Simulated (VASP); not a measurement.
A run of VASP 6.6.1:

The input INCAR:

```
PREC = Accurate
ENCUT = 520
EDIFF = 1E-7
ISMEAR = 0
SIGMA = 0.1
LREAL = F
LASPH = T
NELM = 60
ALGO = Normal
ISIF = 2
LWAVE = F
LCHARG = T
GGA = PE
LELF = T
LVHAR = T
NBANDS = 19
```

File KPOINTS:

```
regular mesh
0
Gamma
  6 4 4
```

Contents of POSCAR:

```
Be2Se
1.0
    3.5823313045      0.1633316846      0.0534114171
    1.5689549766      4.9110681139     -0.0390773844
    1.6190156974      2.1585305588      5.1786109315
Be Se
4 2
Direct
    0.2851255453      0.1656221486      0.7635116955
    0.8177470287      0.3683534127      0.4961225983
    0.7148744547      0.8343778514      0.2364883045
    0.1822529713      0.6316465873      0.5038774017
    0.0882289817      0.1315689200      0.1933881519
    0.9117710183      0.8684310800      0.8066118481
```

Potentials or basis: VASP PAW PBE potentials, release 64 (Be, Se).

The run is started by

```sh
$ cat potpaw_PBE.64/Be/POTCAR potpaw_PBE.64/Se/POTCAR > POTCAR
$ mpirun -np 1 vasp_std > vasp.out
```

Hardware: 1 thread of AMD EPYC 9R45 96-Core Processor (Zen 5) (shared host).

Question: Estimate the wall time of this run.

Answer: It took 65 s on 1 thread of AMD EPYC 9R45 96-Core Processor (Zen 5), on a shared host, peak memory 0.22 GiB. Counts: scf iterations 15, k points 52.
